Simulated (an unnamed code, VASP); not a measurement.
**MnBr2: VASP beside the unnamed code**

File INCAR:

```
  PREC = Accurate
  ENCUT = 680
  EDIFF = 1E-6
  ISMEAR = 0
  SIGMA = 0.05
  LREAL = F
  LASPH = T
  NELM = 200
  ALGO = Normal
  ISIF = 2
  LWAVE = F
  LCHARG = F
  ISPIN = 2
  MAGMOM = 5 -5 0 0 0 0
  LORBIT = 11
  LMAXMIX = 4
  LDAU = T
  LDAUTYPE = 2
  LDAUL = 2 -1
  LDAUU = 4.9 0
  LDAUJ = 0 0
  LDAUPRINT = 1
  NBANDS = 42
  GGA_COMPAT = F
```

Contents of KPOINTS:

```
Automatic mesh
0
Gamma
  4 4 4
```

Contents of POSCAR:

```
MnBr2
1.0
    3.8258920574      0.0000000000      0.0000000000
   -1.9129460287      3.3133197139      6.1709537350
    0.0000000000      0.0000000000     12.3419074700
Mn Br
2 4
Direct
    1.0000000000      1.0000000000      0.0000000000
    1.0000000000      1.0000000000      0.5000000000
    0.3333333333      0.6666666667      0.7883799215
    0.6666666667      0.3333333333      0.2116200785
    0.3333333333      0.6666666667      0.2883799215
    0.6666666667      0.3333333333      0.7116200785
```

Input for the unnamed code:

```yaml
crystal:
  lattice:
    - [3.8258920574, 0.0, 0.0]
    - [-1.9129460287, 3.3133197139, 6.170953735]
    - [0.0, 0.0, 12.34190747]
  atoms:
    - { symbol: Mn, position: [1.0, 1.0, 0.0], spin: 5.0 }
    - { symbol: Br, position: [0.3333333333, 0.6666666667, 0.7883799215] }
    - { symbol: Br, position: [0.6666666667, 0.3333333333, 0.2116200785] }
    - { symbol: Mn, position: [1.0, 1.0, 0.5], spin: -5.0 }
    - { symbol: Br, position: [0.3333333333, 0.6666666667, 0.2883799215] }
    - { symbol: Br, position: [0.6666666667, 0.3333333333, 0.7116200785] }
basis:
  ecutwfc: 420
  ecutrho_ratio: 4
kpoints:
  mp_grid: { grid: [4, 4, 4] }
hamiltonian:
  xc: lda
  hubbard: { sites: [{ species: Mn, l: d, u_eff: 4.9 }] }
scf:
  occupations: { method: gaussian, width: 0.05 }
output:
  forces: true
  stress: true
  eigenvalues: true
  populations: true
  hubbard: { sites: [{ species: Mn, l: d }] }
magnetization:
  spin_polarized: true
```

Alike in both runs: task single point; functional LDA; k mesh 4 × 4 × 4; occupations gaussian, width 0.05 eV; collinear spin; Hubbard terms Mn d U = 4.9 eV.

```csv
,VASP,unnamed code
version,VASP 6.6.1,unnamed code
potentials or method,"VASP PAW LDA potentials, release 64 (Mn_sv, Br)","scalar-relativistic, plane waves, PAW"
plane-wave cutoff (eV),680,420
valence electrons in the cell,58,58
```

```tsv
	VASP	unnamed code	unnamed code less VASP
gap on the k mesh at the Fermi level (eV)	3.37	3.43	+0.059
least direct gap on the mesh (eV)	3.39	3.62	+0.231
pressure (GPa)	-1.1	-0.4	+0.73
rms of the force components (eV/Å)	0.036	0.005	-0.0311
net moment per atom (μB)	0.00	0.00	0.000
size of the moment on the site where the two differ most (μB)	4.46	4.52	+0.060
```

LDA's correlation is that of Perdew and Zunger in VASP and of Perdew and Wang (1992) in the unnamed code. Site moments also hang on the region over which each program counts them. The programs project onto different local orbitals, so the same U acts differently, and such runs can settle in different states.

The k mesh is coarse, so the values compare programs but aren't converged.

Run times:

- unnamed code: 5.6 s of wall time on 4 threads of an AMD EPYC 7R43 (Zen 3), started by `dft run input.yaml --threads 4 --pin off --max-ram 9216MiB --backend cpu --events-out ev --progress --plain --runs-dir out`.

Each run was timed once on a host shared with other jobs, which can slow it. A run may also have computed things that aren't shown. The unnamed code was a development build. These times show the scale of the cost.
